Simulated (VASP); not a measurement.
# MgC2 (P4_2/mnm) in VASP: further runs

The runs below take MgC2 through single point, with revPBE+D4, PBE.

Everything below comes from runs of VASP 6.6.1. Logs are shortened: lines on timing, memory, paths and dates and some standing lists are left out, and cuts for length are marked.

## Step 1: The cell of the first run

It takes space group P4_2/mnm (No. 136, tetragonal). The conventional cell has a = 3.924 Å, b = 3.924 Å, c = 4.954 Å, α = 90.00°, β = 90.00°, γ = 90.00°. Within 2.9 Å of Mg (site symmetry mmm) lie 10 C at 2.15 to 2.84 Å. C (site symmetry m2m) has 1 C at 1.25 Å within 1.7 Å.

## Step 2: Single point, revPBE+D4

INCAR reads:

```
PREC = Accurate
ENCUT = 840
EDIFF = 1E-6
ISMEAR = 0
SIGMA = 0.01
LREAL = F
LASPH = T
NELM = 120
ALGO = Normal
ISIF = 2
LWAVE = F
LCHARG = F
GGA = RE
IVDW = 13
NBANDS = 27
GGA_COMPAT = F
```

KPOINTS reads:

```
Automatic mesh
0
Gamma
  7 7 6
```

POSCAR reads:

```
MgC2
1.0
    3.9242609192      0.0000000000      0.0000000000
    0.0000000000      3.9242609192      0.0000000000
    0.0000000000      0.0000000000      4.9536175955
Mg C
2 4
Direct
    0.0000000000      0.0000000000      0.5000000000
    0.5000000000      0.5000000000      0.0000000000
    0.3876550000      0.6123450000      0.5000000000
    0.6123450000      0.3876550000      0.5000000000
    0.8876550000      0.8876550000      0.0000000000
    0.1123450000      0.1123450000      0.0000000000
```

Potentials or basis: VASP PAW PBE potentials, release 64 (Mg_sv, C).

On the command line:

```console
$ cat potpaw_PBE.64/Mg_sv/POTCAR potpaw_PBE.64/C/POTCAR > POTCAR
$ mpirun -np 1 vasp_std > vasp.out
```

OUTCAR:

```text
PREC = Accurate
   ENCUT = 840
   EDIFF = 1E-6
   ISMEAR = 0
   LREAL = F
   LASPH = T
   NELM = 120
   ISIF = 2
   GGA = RE
   IVDW = 13

 ion  position               nearest neighbor table
   1  0.000  0.000  0.500-   3 2.15   4 2.15
   2  0.500  0.500  0.000-   5 2.15   6 2.15
   3  0.388  0.612  0.500-   4 1.25   1 2.15
   4  0.612  0.388  0.500-   3 1.25   1 2.15
   5  0.888  0.888  0.000-   6 1.25   2 2.15
   6  0.112  0.112  0.000-   5 1.25   2 2.15

  LATTYP: Found a simple tetragonal cell.
 ALAT       =     3.9242609192
 C/A-ratio  =     1.2623058705

  Lattice vectors:

 A1 = (   3.9242609192,   0.0000000000,   0.0000000000)
 A2 = (   0.0000000000,   3.9242609192,   0.0000000000)
 A3 = (   0.0000000000,   0.0000000000,   4.9536175955)

Analysis of symmetry for initial positions (statically):
=====================================================================
 Subroutine PRICEL returns:
 Original cell was already a primitive cell.

 Routine SETGRP: Setting up the symmetry group for a
 simple tetragonal supercell.

 Subroutine GETGRP returns: Found 16 space group operations
 (whereof  8 operations were pure point group operations)
 out of a pool of 16 trial point group operations.

The static configuration has the point symmetry D_2h.
 The point group associated with its full space group is D_4h.

Analysis of symmetry for dynamics (positions and initial velocities):
=====================================================================
 Subroutine PRICEL returns:
 Original cell was already a primitive cell.

 Routine SETGRP: Setting up the symmetry group for a
 simple tetragonal supercell.

 Subroutine GETGRP returns: Found 16 space group operations
 (whereof  8 operations were pure point group operations)
 out of a pool of 16 trial point group operations.

The dynamic configuration has the point symmetry D_2h.
 The point group associated with its full space group is D_4h.

 Subroutine INISYM returns: Found 16 space group operations
 (whereof  8 operations are pure point group operations),
 and found     1 'primitive' translations

----------------------------------------------------------------------------------------

                                     Primitive cell

  volume of cell :      76.2848

  direct lattice vectors                    reciprocal lattice vectors
     3.924260919  0.000000000  0.000000000     0.254825054  0.000000000  0.000000000
     0.000000000  3.924260919  0.000000000     0.000000000  0.254825054  0.000000000
     0.000000000  0.000000000  4.953617595     0.000000000  0.000000000  0.201872668

  length of vectors
     3.924260919  3.924260919  4.953617595     0.254825054  0.254825054  0.201872668

  position of ions in fractional coordinates (direct lattice)
     0.000000000  0.000000000  0.500000000
     0.500000000  0.500000000  0.000000000
     0.387655000  0.612345000  0.500000000
     0.612345000  0.387655000  0.500000000
     0.887655000  0.887655000  0.000000000
     0.112345000  0.112345000  0.000000000

  ion indices of the primitive-cell ions
   primitive index   ion index
                 1           1
                 2           2
                 3           3
                 4           4
                 5           5
                 6           6

----------------------------------------------------------------------------------------

 KPOINTS: Automatic mesh

Automatic generation of k-mesh.
 Grid dimensions read from file:
 generate k-points for:    7    7    6

 Generating k-lattice:

  Cartesian coordinates                     Fractional coordinates (reciprocal lattice)
     0.036403579  0.000000000  0.000000000     0.142857143  0.000000000  0.000000000
     0.000000000  0.036403579  0.000000000     0.000000000  0.142857143  0.000000000
     0.000000000  0.000000000  0.033645445     0.000000000  0.000000000  0.166666667

  Length of vectors
     0.036403579  0.036403579  0.033645445

  Shift w.r.t. Gamma in fractional coordinates (k-lattice)
     0.000000000  0.000000000  0.000000000

 Subroutine IBZKPT returns following result:
 ===========================================

 Found     40 irreducible k-points:

 Following reciprocal coordinates:
            Coordinates               Weight
  0.000000  0.000000  0.000000      1.000000
  0.142857  0.000000  0.000000      4.000000
  0.285714  0.000000  0.000000      4.000000
  0.428571  0.000000  0.000000      4.000000
  0.142857  0.142857  0.000000      4.000000
  0.285714  0.142857  0.000000      8.000000
[... 16 lines left out ...]
  0.285714  0.000000  0.333333      8.000000
  0.428571  0.000000  0.333333      8.000000
 [... further k-points ...]
   k-points           NKPTS =     40   k-points in BZ     NKDIM =     40   number of bands    NBANDS=     27
   number of dos      NEDOS =    301   number of ions     NIONS =      6
   total plane-waves  NPLWV =  76800
   dimension x,y,z NGX =    40 NGY =   40 NGZ =   48
   dimension x,y,z NGXF=    80 NGYF=   80 NGZF=   96
   ions per type =               2   4
   NGX,Y,Z   is equivalent  to a cutoff of  16.95, 16.95, 16.11 a.u.
   NGXF,Y,Z  is equivalent  to a cutoff of  33.89, 33.89, 32.22 a.u.
 SYSTEM =  unknown system
   PREC   = accura    normal or accurate (medium, high low for compatibility)
   ISTART =      0    job   : 0-new  1-cont  2-samecut
   ICHARG =      2    charge: 1-file 2-atom 10-const
   ISPIN  =      1    spin polarized calculation?
   LNONCOLLINEAR =      F non collinear calculations
   LSORBIT =      F    spin-orbit coupling
   LASPH  =      T    aspherical Exc in radial PAW
   ENCUT  =  840.0 eV  61.74 Ry    7.86 a.u.   9.27  9.27 11.71*2*pi/ulx,y,z
   NELM   =    120;   NELMIN=  2; NELMDL= -5     # of ELM steps
   EDIFF  = 0.1E-05   stopping-criterion for ELM
   LREAL  =      F    real-space projection
   EDIFFG = 0.1E-04   stopping-criterion for IOM
   NSW    =      0    number of steps for IOM
   IBRION =     -1    ionic relax: 0-MD 1-quasi-New 2-CG
   NFREE  =      0    steps in history (QN), initial steepest desc. (CG)
   ISIF   =      2    stress and relaxation
   ISYM   =      2    0-nonsym 1-usesym 2-fastsym
   POTIM  = 0.5000    time-step for ionic-motion
   TEBEG  =    0.0;   TEEND  =   0.0 temperature during run
   PSTRESS=    0.0 pullay stress
   NELECT =      36.0000    total number of electrons
   NUPDOWN=      -1.0000    fix difference up-down
   EMIN   =  10.00;   EMAX   =-10.00  energy-range for DOS
   EFERMI =   0.00;   METHOD = LEGACY
   ISMEAR =     0;   SIGMA  =   0.01  broadening in eV -4-tet -1-fermi 0-gaus
   EFERMI_NEDOS =   21; number of points for ismear=-14 and -15
   IALGO  =     38    algorithm
   IMIX   =      4    mixing-type and parameters
     AMIX     =   0.40;   BMIX     =  1.00
     AMIX_MAG =   1.60;   BMIX_MAG =  1.00
  volume/ion in A,a.u.               =      12.71        85.80
  Fermi-wavevector in a.u.,A,eV,Ry     =   1.274568  2.408584 22.102976  1.624523
  Thomas-Fermi vector in A             =   2.407328
   LORBIT       =      0    0 simple, 1 ext, 2 COOP (PROOUT), +10 PAW based schemes
   GGA     = RE    functional components
   LHFCALC =     F    Hartree Fock is set to
   AEXX    =    0.0000 exact exchange contribution
   IVDW    =    13    specifies the selected vdW correction
   LEPSILON=     F    determine dielectric tensor
   LRPA    =     F    only Hartree local field effects (RPA)
 non-spin polarized calculation
 Gauss-broadening in eV      SIGMA  =   0.01
  energy-cutoff  :      840.00
  volume of cell :       76.28
 maximum number of plane-waves:      4235
 NGX is ok and might be reduce to    40

 number of electron      36.0000000 magnetization

 Free energy of the ion-electron system (eV)
  ---------------------------------------------------
  ext. energy  EPLUGINS =         0.00000000
  ---------------------------------------------------
  free energy    TOTEN  =       -35.75880703 eV

  energy without entropy =      -35.75880703  energy(sigma->0) =      -35.75880703

 E-fermi :   1.4290     XC(G=0):  -9.5839

 val. band max:        1.1859146494   @ k =   0.4286   0.4286   0.5000
 cond. band min:       3.7851983388   @ k =   0.0000   0.0000   0.0000
 fundamental gap:      2.5992836894
 Fermi energy:         1.4289852111

 k-point     1 :       0.0000    0.0000    0.0000
  band No.  band energies     occupation
      1     -72.4247      2.00000
      2     -72.4244      2.00000
      3     -39.1060      2.00000
      4     -39.1060      2.00000
      5     -39.0744      2.00000
      6     -39.0699      2.00000
[... 19 lines left out ...]
     26      12.4433      0.00000
     27      12.9272      0.00000

 k-point     2 :       0.1429    0.0000    0.0000
  band No.  band energies     occupation
      1     -72.4246      2.00000
      2     -72.4243      2.00000
      3     -39.1061      2.00000
      4     -39.1061      2.00000
      5     -39.0741      2.00000
      6     -39.0701      2.00000
[... 19 lines left out ...]
     26      12.0020      0.00000
     27      12.6555      0.00000

 k-point     3 :       0.2857    0.0000    0.0000
  band No.  band energies     occupation
      1     -72.4245      2.00000
      2     -72.4244      2.00000
      3     -39.1064      2.00000
      4     -39.1064      2.00000
      5     -39.0734      2.00000
      6     -39.0707      2.00000
[... 594 lines left out ...]
      1     -72.4245      2.00000
      2     -72.4244      2.00000
      3     -39.1064      2.00000
      4     -39.1064      2.00000
      5     -39.0728      2.00000
      6     -39.0714      2.00000
[... 19 lines left out ...]
     26      11.9382      0.00000
     27      12.7579      0.00000

 k-point    24 :       0.4286    0.0000    0.3333
  band No.  band energies     occupation
      1     -72.4245      2.00000
      2     -72.4245      2.00000
      3     -39.1067      2.00000
      4     -39.1067      2.00000
      5     -39.0723      2.00000
      6     -39.0718      2.00000
[... 19 lines left out ...]
     26      12.2157      0.00000
     27      12.6248      0.00000

 [... further k-points ...]

------------------------ aborting loop because EDIFF is reached ----------------------------------------

  DFT-D4 for vdW energy calculation

  Edisp (eV):   -2.21287

  FORCE on cell =-STRESS in cart. coord.  units (eV):
  Direction    XX          YY          ZZ          XY          YZ          ZX
  --------------------------------------------------------------------------------------
  -------------------------------------------------------------------------------------
  Total       2.10732     2.10732     2.45811     0.00000     0.00000     0.00000
  in kB      44.25908    44.25908    51.62657     0.00000     0.00000     0.00000
  external pressure =       46.71 kB  Pullay stress =        0.00 kB

 VOLUME and BASIS-vectors are now :
 -----------------------------------------------------------------------------
  energy-cutoff  :      840.00
  volume of cell :       76.28
      direct lattice vectors                 reciprocal lattice vectors
     3.924260919  0.000000000  0.000000000     0.254825054  0.000000000  0.000000000
     0.000000000  3.924260919  0.000000000     0.000000000  0.254825054  0.000000000
     0.000000000  0.000000000  4.953617595     0.000000000  0.000000000  0.201872668

 POSITION                                       TOTAL-FORCE (eV/Angst)
 -----------------------------------------------------------------------------------
      0.00000      0.00000      2.47681         0.000000      0.000000     -0.000000
      1.96213      1.96213      0.00000         0.000000      0.000000     -0.000000
      1.52126      2.40300      2.47681        -0.637599      0.637599     -0.000000
      2.40300      1.52126      2.47681         0.637599     -0.637599      0.000000
      3.48339      3.48339      0.00000        -0.637599     -0.637599      0.000000
      0.44087      0.44087      0.00000         0.637599      0.637599     -0.000000
 -----------------------------------------------------------------------------------
    total drift:                                0.000000      0.000000     -0.000000

  FREE ENERGIE OF THE ION-ELECTRON SYSTEM (eV)
  ---------------------------------------------------
  free  energy   TOTEN  =       -37.9716776661 eV

  energy  without entropy=      -37.9716776661  energy(sigma->0) =      -37.97167767
```

It took 81 s on 1 thread of AMD EPYC 9R45 (Zen 5), shared host; peak memory 0.3 GiB.

What came out:

```yaml
Free_energy: -37.9717 eV
Pressure: 4.7 GPa
Largest_force: 0.902 eV/Å
Band_gap_on_the_k_mesh: 2.60 eV (least direct gap 2.99 eV)
Dispersion_energy_per_atom: -0.369 eV
```

Forces in eV/Å, atoms in the order of the input:
```
Mg   0.000  0.000  0.000
Mg   0.000  0.000  0.000
C   -0.638  0.638  0.000
C    0.638 -0.638  0.000
C   -0.638 -0.638  0.000
C    0.638  0.638  0.000
```

Levels at points of the mesh, in eV from the valence-band top:
| k point | band 16 | band 17 | band 18 | band 19 | band 20 | band 21 |
| --- | --- | --- | --- | --- | --- | --- |
| (0.00, 0.00, 0.00) | -0.45 | -0.39 | -0.39 | 2.60 | 5.29 | 5.66 |
| (0.00, 0.00, 0.50) | -0.75 | -0.34 | -0.34 | 3.68 | 3.68 | 5.83 |

Caveat: the cell stands under pressure; the PAW data sets were made with another functional, which shifts forces and pressure a little. A k mesh can miss the band edges.

[end of part 1 of 2]
